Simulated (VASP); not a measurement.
# Sb (Im-3m) in VASP: notebook

Runs on Sb. Level: PBE. Tasks: single point.

All numbers are computed with VASP 6.6.1; they aren't measurements. Logs are shortened: lines on timing, memory, paths and dates and some standing lists are left out, and cuts for length are marked.

### Step 1. The cell of the first run

It takes space group Im-3m (No. 229, cubic). The conventional cell has a = 3.791 Å, b = 3.791 Å, c = 3.791 Å, α = 90.00°, β = 90.00°, γ = 90.00°. Within 4.3 Å of Sb (site symmetry m-3m) lie 14 Sb at 3.28 to 3.79 Å.

This isn't the form of Sb at room conditions, which is rhombohedral.

### Step 2. Single point, PBE

INCAR reads:

```
PREC = Accurate
ENCUT = 500
EDIFF = 1E-6
ISMEAR = -1
SIGMA = 0.05
LREAL = F
LASPH = T
NELM = 120
ALGO = Normal
ISIF = 2
LWAVE = F
LCHARG = F
GGA = PE
NBANDS = 8
GGA_COMPAT = F
```

KPOINTS reads:

```
regular mesh
0
Gamma
  17 17 17
```

POSCAR reads:

```
Sb
1.0
   -1.8954189718      1.8954189718      1.8954189718
    1.8954189718     -1.8954189718      1.8954189718
    1.8954189718      1.8954189718     -1.8954189718
Sb
1
Direct
    0.0000000000      0.0000000000      0.0000000000
```

Potentials or basis: VASP PAW PBE potentials, release 64 (Sb).

Command:

```console
cat potpaw_PBE.64/Sb/POTCAR > POTCAR
mpirun -np 1 vasp_std > vasp.out
```

OUTCAR:

```text
PREC = Accurate
   ENCUT = 500
   EDIFF = 1E-6
   ISMEAR = -1
   LREAL = F
   LASPH = T
   NELM = 120
   ISIF = 2
   GGA = PE

 ion  position               nearest neighbor table
   1  0.000  0.000  0.000-

  LATTYP: Found a body centered cubic cell.
 ALAT       =     3.7908379436

  Lattice vectors:

 A1 = (  -1.8954189718,   1.8954189718,   1.8954189718)
 A2 = (   1.8954189718,  -1.8954189718,   1.8954189718)
 A3 = (   1.8954189718,   1.8954189718,  -1.8954189718)

Analysis of symmetry for initial positions (statically):
=====================================================================
 Subroutine PRICEL returns:
 Original cell was already a primitive cell.

 Routine SETGRP: Setting up the symmetry group for a
 body centered cubic supercell.

 Subroutine GETGRP returns: Found 48 space group operations
 (whereof 48 operations were pure point group operations)
 out of a pool of 48 trial point group operations.

The static configuration has the point symmetry O_h .

Analysis of symmetry for dynamics (positions and initial velocities):
=====================================================================
 Subroutine PRICEL returns:
 Original cell was already a primitive cell.

 Routine SETGRP: Setting up the symmetry group for a
 body centered cubic supercell.

 Subroutine GETGRP returns: Found 48 space group operations
 (whereof 48 operations were pure point group operations)
 out of a pool of 48 trial point group operations.

The dynamic configuration has the point symmetry O_h .

 Subroutine INISYM returns: Found 48 space group operations
 (whereof 48 operations are pure point group operations),
 and found     1 'primitive' translations

----------------------------------------------------------------------------------------

                                     Primitive cell

  volume of cell :      27.2380

  direct lattice vectors                    reciprocal lattice vectors
    -1.895418972  1.895418972  1.895418972     0.000000000  0.263793920  0.263793920
     1.895418972 -1.895418972  1.895418972     0.263793920  0.000000000  0.263793920
     1.895418972  1.895418972 -1.895418972     0.263793920  0.263793920  0.000000000

  length of vectors
     3.282961961  3.282961961  3.282961961     0.373060939  0.373060939  0.373060939

  position of ions in fractional coordinates (direct lattice)
     0.000000000  0.000000000  0.000000000

  ion indices of the primitive-cell ions
   primitive index   ion index
                 1           1
[... 68 lines left out ...]
   LSORBIT =      F    spin-orbit coupling
   LASPH  =      T    aspherical Exc in radial PAW
   ENCUT  =  500.0 eV  36.75 Ry    6.06 a.u.   5.99  5.99  5.99*2*pi/ulx,y,z
   NELM   =    120;   NELMIN=  2; NELMDL= -5     # of ELM steps
   EDIFF  = 0.1E-05   stopping-criterion for ELM
   LREAL  =      F    real-space projection
   EDIFFG = 0.1E-04   stopping-criterion for IOM
   NSW    =      0    number of steps for IOM
   IBRION =     -1    ionic relax: 0-MD 1-quasi-New 2-CG
   NFREE  =      0    steps in history (QN), initial steepest desc. (CG)
   ISIF   =      2    stress and relaxation
   ISYM   =      2    0-nonsym 1-usesym 2-fastsym
   POTIM  = 0.5000    time-step for ionic-motion
   TEBEG  =    0.0;   TEEND  =   0.0 temperature during run
   PSTRESS=    0.0 pullay stress
   NELECT =       5.0000    total number of electrons
   NUPDOWN=      -1.0000    fix difference up-down
   EMIN   =  10.00;   EMAX   =-10.00  energy-range for DOS
   EFERMI =   0.00;   METHOD = LEGACY
   ISMEAR =    -1;   SIGMA  =   0.05  broadening in eV -4-tet -1-fermi 0-gaus
   EFERMI_NEDOS =   21; number of points for ismear=-14 and -15
   IALGO  =     38    algorithm
   IMIX   =      4    mixing-type and parameters
     AMIX     =   0.40;   BMIX     =  1.00
     AMIX_MAG =   1.60;   BMIX_MAG =  1.00
  volume/ion in A,a.u.               =      27.24       183.81
  Fermi-wavevector in a.u.,A,eV,Ry     =   0.930407  1.758214 11.777980  0.865657
  Thomas-Fermi vector in A             =   2.056792
   LORBIT       =      0    0 simple, 1 ext, 2 COOP (PROOUT), +10 PAW based schemes
   GGA     = PE    functional components
   LHFCALC =     F    Hartree Fock is set to
   AEXX    =    0.0000 exact exchange contribution
   IVDW    =     0    specifies the selected vdW correction
   LEPSILON=     F    determine dielectric tensor
   LRPA    =     F    only Hartree local field effects (RPA)
 non-spin polarized calculation
  energy-cutoff  :      500.00
  volume of cell :       27.24
 maximum number of plane-waves:       708
   NGX = 11   NGY = 11   NGZ = 11

 number of electron       5.0000000 magnetization

 Free energy of the ion-electron system (eV)
  ---------------------------------------------------
  ext. energy  EPLUGINS =         0.00000000
  ---------------------------------------------------
  free energy    TOTEN  =        -3.90609971 eV

  energy without entropy =       -3.89904094  energy(sigma->0) =       -3.90257032

 E-fermi :   8.3191     XC(G=0): -10.1792

 val. band max:        8.3152075639   @ k =   0.2353   0.1176   0.1176
 cond. band min:       8.3270411405   @ k =  -0.4706  -0.4706   0.1176
 fundamental gap:      0.0118335766
 Fermi energy:         8.3190701313

 k-point     1 :       0.0000    0.0000    0.0000
  band No.  band energies     occupation
      1      -4.4527      2.00000
      2      13.6979      0.00000
      3      13.6979      0.00000
      4      13.6979      0.00000
      5      18.8012      0.00000
      6      18.8012      0.00000
      7      18.8012      0.00000
      8      20.0857      0.00000
[... 243 lines left out ...]
 k-point    24 :       0.1765    0.1765    0.0000
  band No.  band energies     occupation
      1      -2.5607      2.00000
      2       7.1614      2.00000
      3       9.2699      0.00000
      4      11.7887      0.00000
      5      16.4908      0.00000
      6      17.3643      0.00000
      7      19.8668      0.00000
      8      20.9375      0.00000

 [... further k-points ...]
[... 5 lines left out ...]
  --------------------------------------------------------------------------------------
  -------------------------------------------------------------------------------------
  Total       -0.0159566     -0.0159566     -0.0159566     -0.0000000      0.0000000      0.0000000
  in kB       -0.9385898     -0.9385898     -0.9385898     -0.0000000      0.0000000      0.0000000
  external PRESSURE =      -0.9385898 kB  Pullay stress =       0.0000000 kB

 VOLUME and BASIS-vectors are now :
 -----------------------------------------------------------------------------
  energy-cutoff  :      500.00
  volume of cell :       27.24
      direct lattice vectors                 reciprocal lattice vectors
    -1.895418972  1.895418972  1.895418972     0.000000000  0.263793920  0.263793920
     1.895418972 -1.895418972  1.895418972     0.263793920  0.000000000  0.263793920
     1.895418972  1.895418972 -1.895418972     0.263793920  0.263793920  0.000000000

 POSITION                                       TOTAL-FORCE (eV/Angst)
 -----------------------------------------------------------------------------------
      0.00000      0.00000      0.00000        -0.000000     -0.000000      0.000000
 -----------------------------------------------------------------------------------
    total drift:                                0.000000     -0.000000      0.000000

  FREE ENERGIE OF THE ION-ELECTRON SYSTEM (eV)
  ---------------------------------------------------
  free  energy   TOTEN  =        -3.9060997078 eV

  energy  without entropy=       -3.8990409411  energy(sigma->0) =       -3.90257032
```

OSZICAR:

```text
N       E                     dE             d eps       ncg     rms          rms(c)
DAV:   1     0.469492891648E+01    0.46949E+01   -0.16069E+03  2688   0.397E+02
DAV:   2    -0.381562563145E+01   -0.85106E+01   -0.81709E+01  3632   0.510E+01
DAV:   3    -0.390876600142E+01   -0.93140E-01   -0.93004E-01  3256   0.603E+00
DAV:   4    -0.390904250656E+01   -0.27651E-03   -0.27650E-03  4000   0.399E-01
DAV:   5    -0.390904314168E+01   -0.63512E-06   -0.63599E-06  3456   0.132E-02    0.170E+00
DAV:   6    -0.390701691584E+01    0.20262E-02   -0.20195E-03  3336   0.237E-01    0.973E-01
DAV:   7    -0.390607317313E+01    0.94374E-03   -0.43082E-03  3160   0.344E-01    0.628E-02
DAV:   8    -0.390609935023E+01   -0.26177E-04   -0.70095E-05  3472   0.625E-02    0.497E-03
DAV:   9    -0.390609970778E+01   -0.35754E-06   -0.84024E-07  3832   0.671E-03
   1 F= -.39060997E+01 E0= -.39025703E+01  d E =-.705877E-02
```

stdout:

```text
POSCAR found type information on POSCAR Sb
 POSCAR found :  1 types and       1 ions
 scaLAPACK will be used
 LDA part: xc-table for (Slater+PW92), standard interpolation
 POSCAR, INCAR and KPOINTS ok, starting setup
 FFT: planning ... GRIDC
 FFT: planning ... GRID_SOFT
 FFT: planning ... GRID
 WAVECAR not read
 entering main loop
```

Run time: 16 s. Hardware: 1 thread of Intel Xeon (Emerald Rapids), shared host; peak memory 0.16 GiB.

What came out:

- Free energy: -3.9061 eV
- Pressure: -0.1 GPa
- Band gap on the k mesh: zero (an odd number of electrons rules out a gap without spin polarisation)

Caveat: spin-orbit coupling is left out, which moves the levels of the heavy elements; an odd number of electrons without spin polarisation forces a metal; a magnetic or distorted state may lie lower.

### Step 3. Single point, PBE

INCAR reads:

```
SYSTEM = Sb
PREC     = Accurate       ! precision mode
ENCUT    = 500            ! plane-wave cutoff, eV
EDIFF    = 1E-6           ! SCF threshold, eV
ISMEAR   = -1             ! smearing method
SIGMA    = 0.05           ! smearing width, eV
LREAL    = .False.        ! projectors in reciprocal space
LASPH    = .True.         ! aspherical terms in the spheres
NELM     = 120            ! most SCF steps
ALGO     = Normal         ! electronic algorithm
ISIF     = 2              ! what is computed and relaxed
LWAVE    = .False.        ! write WAVECAR
LCHARG   = .True.         ! write CHGCAR
GGA      = PE             ! functional
LELF     = .True.         ! ELF
LVHAR    = .True.       
NBANDS   = 8              ! bands
GGA_COMPAT= .False.
```

KPOINTS reads:

```
regular mesh
0
Gamma
  17 17 17
  0 0 0
```

POSCAR reads:

```
Sb
1.0
   -1.8954189719      1.8954189719      1.8954189719
    1.8954189719     -1.8954189719      1.8954189719
    1.8954189719      1.8954189719     -1.8954189719
Sb
1
Direct
    0.0000000000      0.0000000000      0.0000000000
```

Potentials or basis: VASP PAW PBE potentials, release 64 (Sb).

Command:

```console
cat potpaw_PBE.64/Sb/POTCAR > POTCAR
mpirun -np 1 vasp_std > vasp.out
```

It took 13 s on 1 thread of Intel Xeon 8481C, shared host; peak memory 0.16 GiB.

The run converged. Its results:

```
Free energy            : -3.9061 eV
Pressure               : -0.1 GPa
Band gap on the k mesh : zero (an odd number of electrons rules out a gap without spin polarisation)
```

Levels at points of the mesh, in eV from the Fermi level:
```csv
k point,band 1,band 2,band 3,band 4,band 5,band 6,band 7
"(0.00, 0.00, 0.00)",-12.77,5.38,5.38,5.38,10.48,10.48,10.48
```

Caveat: spin-orbit coupling is left out, which moves the levels of the heavy elements; an odd number of electrons without spin polarisation forces a metal; a magnetic or distorted state may lie lower.

### Step 4. Single point, PBE

INCAR reads:

```
SYSTEM = Sb
  ALGO = Normal
  EDIFF = 1E-6
  ENCUT = 500
  GGA = PE
  GGA_COMPAT = .False.
  ISIF = 2
  ISMEAR = -1
  LASPH = .True.
  LCHARG = .False.
  LREAL = .False.
  LWAVE = .False.
  NBANDS = 8
  NELM = 120
  PREC = Accurate
  SIGMA = 0.05
```

KPOINTS reads:

```
k-points
0
Gamma
  17 17 17
  0 0 0
```

POSCAR reads:

```
Sb
1.0
   -1.8954189718      1.8954189718      1.8954189718
    1.8954189718     -1.8954189718      1.8954189718
    1.8954189718      1.8954189718     -1.8954189718
Sb
1
Direct
    0.0000000000      0.0000000000      0.0000000000
```

Command:

```console
cat potpaw_PBE.64/Sb/POTCAR > POTCAR
mpirun -np 1 vasp_std > vasp.out
```

Run time: 21 s. Hardware: 1 thread of Intel Xeon 8481C, shared host; peak memory 0.16 GiB.

Results (log left out):

- Free energy: -3.9061 eV
- Pressure: -0.1 GPa
- Band gap on the k mesh: zero (an odd number of electrons rules out a gap without spin polarisation)

Levels at points of the mesh, in eV from the Fermi level:
```tsv
k point	band 1	band 2	band 3	band 4	band 5	band 6
(0.00, 0.00, 0.00)	-12.77	5.38	5.38	5.38	10.48	10.48
```

Caveat: spin-orbit coupling is left out, which moves the levels of the heavy elements; an odd number of electrons without spin polarisation forces a metal; a magnetic or distorted state may lie lower.
